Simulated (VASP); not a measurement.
Write the native input for VASP 6.6.1 that does the following.

```yaml
Task: single point
Functional: PBE
Dispersion: D3(BJ)
Potentials_or_basis: VASP PAW PBE potentials, release 64 (Si, H, Cl)
Cutoff: 520 eV
k_mesh: 2 × 2 × 1
Occupations: gaussian, width 0.05 eV
Spin: no spin polarisation
Dipole_correction: yes
Further_INCAR_settings: LREAL = Auto; ALGO = Normal; EDIFF = 1e-06; NBANDS = 90
```

The structure of Si6H2Cl lies in POSCAR:

```
Si6H2Cl
1.0
    7.6671877233      0.0000000000      0.0000000000
    0.0000000000      7.6671877233      0.0000000000
    0.0000000000      0.0000000000     29.3972849274
Si H Cl
24 8 4
Direct
    0.5000000000      0.2500000000      0.3004149672
    0.5000000000      0.7500000000      0.3004149672
    0.0000000000      0.2500000000      0.3004149672
    0.0000000000      0.7500000000      0.3004149672
    0.5000000000      0.5000000000      0.3465205893
    0.5000000000      0.0000000000      0.3465205893
    0.0000000000      0.5000000000      0.3465205893
    0.0000000000      0.0000000000      0.3465205893
    0.7500000000      0.5000000000      0.3926262113
    0.7500000000      0.0000000000      0.3926262113
    0.2500000000      0.5000000000      0.3926262113
    0.2500000000      0.0000000000      0.3926262113
    0.7571851402      0.7499937052      0.4365967295
    0.7573514574      0.2499864724      0.4365611610
    0.2565573512      0.7499982528      0.4408279543
    0.2565841202      0.2499926420      0.4408027144
   -0.0014015939      0.7500715203      0.4852338251
   -0.0013227440      0.2499311284      0.4852201221
    0.5148972715      0.7501830416      0.4851127095
    0.5150153124      0.2499225645      0.4850167975
    0.9152306369      0.0000399870      0.5262672416
    0.9152577403      0.4999478226      0.5262120651
    0.5979914797      0.0001388641      0.5261712164
    0.5980532620      0.4999416365      0.5259987213
    0.3114131652      0.2500041486      0.2871566700
    0.3115174754      0.7500219314      0.2871039009
    0.8104204522      0.2499739214      0.2883461610
    0.8105187713      0.7500547357      0.2882881745
    0.5906475295      0.2499751550      0.2556147404
    0.5907889495      0.7500028121      0.2556373306
    0.0874638134      0.2499834470      0.2551650892
    0.0875854913      0.7500203699      0.2551864835
    1.0055354587     -0.0005333974      0.5924137499
    1.0044263655      0.4999905917      0.5925034016
    0.5072500623      0.0017500815      0.5923713990
    0.5074217663      0.4989224002      0.5922755747
```

These files were run (other wordings do the same):

INCAR

```
SYSTEM = Si6H2Cl
PREC     = Accurate       ! precision mode
ENCUT    = 520            ! plane-wave cutoff, eV
EDIFF    = 1E-6           ! SCF threshold, eV
ISMEAR   = 0              ! smearing method
SIGMA    = 0.05           ! smearing width, eV
LREAL    = Auto         
LASPH    = .True.         ! aspherical terms in the spheres
NELM     = 60             ! most SCF steps
ALGO     = Normal         ! electronic algorithm
ISIF     = 2              ! what is computed and relaxed
LWAVE    = .False.        ! write WAVECAR
LCHARG   = .True.         ! write CHGCAR
LDIPOL   = .True.       
IDIPOL   = 3            
DIPOL    = 0.5 0.5 0.403
GGA      = PE             ! functional
IVDW     = 12             ! dispersion correction
LELF     = .True.         ! ELF
LVHAR    = .True.       
LVACPOTAV= .True.       
NBANDS   = 90             ! bands
```

KPOINTS

```
Automatic mesh
0
Gamma
  2 2 1
  0 0 0
```

Potentials or basis: VASP PAW PBE potentials, release 64 (Si, H, Cl).

Run with:

```bash
$ cat potpaw_PBE.64/Si/POTCAR potpaw_PBE.64/H/POTCAR potpaw_PBE.64/Cl/POTCAR > POTCAR
$ mpirun -np 1 vasp_std > vasp.out
```

It gave:

```json
{
 "Largest force": "0.829 eV/Å",
 "Band gap on the k mesh": "1.05 eV",
 "Dispersion energy per atom": "-0.191 eV"
}
```

Wall time 37 min on 1 thread of Intel Xeon 8481C (shared host), peak memory 1.6 GiB.
